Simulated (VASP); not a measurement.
## Li4Ge2B: single point with PBE

Crystal: Li4Ge2B.

```
CELL_PARAMETERS angstrom
2.02632 1.16989 6.59638
-2.02632 1.16989 6.59638
0.00000 -2.33979 6.59638
ATOMIC_POSITIONS crystal
Li 0.16483 0.16483 0.16483
Li 0.31308 0.31308 0.31308
Li 0.02103 0.02103 0.02103
Li 0.44896 0.44896 0.44896
Ge 0.57690 0.57690 0.57690
Ge 0.74425 0.74425 0.74425
B 0.85885 0.85885 0.85885
```

```yaml
Program: VASP 6.6.1
Task: single point
Functional: PBE
Potentials_or_basis: VASP PAW PBE potentials, release 64 (Li_sv, Ge_d, B)
Cutoff: 520 eV
k_mesh: 12 × 12 × 12
Occupations: gaussian, width 0.1 eV
Spin: no spin polarisation
```

The largest force is 0.015 eV/Å and the band gap on the k mesh is zero (an odd number of electrons rules out a gap without spin polarisation).

Forces on the atoms (eV/Å):
```
Li   0.000  0.000 -0.015
Li   0.000  0.000  0.003
Li   0.000  0.000  0.000
Li   0.000  0.000  0.004
Ge   0.000  0.000  0.008
Ge   0.000  0.000 -0.014
B    0.000  0.000  0.014
```

Levels at points of the mesh, in eV from the Fermi level:
| k point | band 18 | band 19 | band 20 | band 21 | band 22 | band 23 | band 24 | band 25 | band 26 | band 27 |
| --- | --- | --- | --- | --- | --- | --- | --- | --- | --- | --- |
| (0.00, 0.00, 0.00) | -0.94 | -0.94 | 0.28 | 0.68 | 0.68 | 0.87 | 2.38 | 2.38 | 3.28 | 3.71 |
| (0.50, 0.00, 0.00) | -4.08 | -3.04 | -2.63 | -0.89 | -0.65 | 0.66 | 1.70 | 3.53 | 4.32 | 4.39 |
| (0.50, 0.50, 0.00) | -3.68 | -2.88 | -2.42 | -1.91 | 0.16 | 0.83 | 2.12 | 2.14 | 2.58 | 4.60 |
| (0.50, 0.50, 0.50) | -2.33 | -1.10 | -1.10 | 0.51 | 1.37 | 1.37 | 1.86 | 1.86 | 3.93 | 3.93 |

Run time: 11 min on 1 thread of Intel(R) Xeon(R) 6975P-C (Granite Rapids), on a shared host, peak memory 0.71 GiB.

Caveat: an odd number of electrons without spin polarisation forces a metal; a magnetic or distorted state may lie lower.
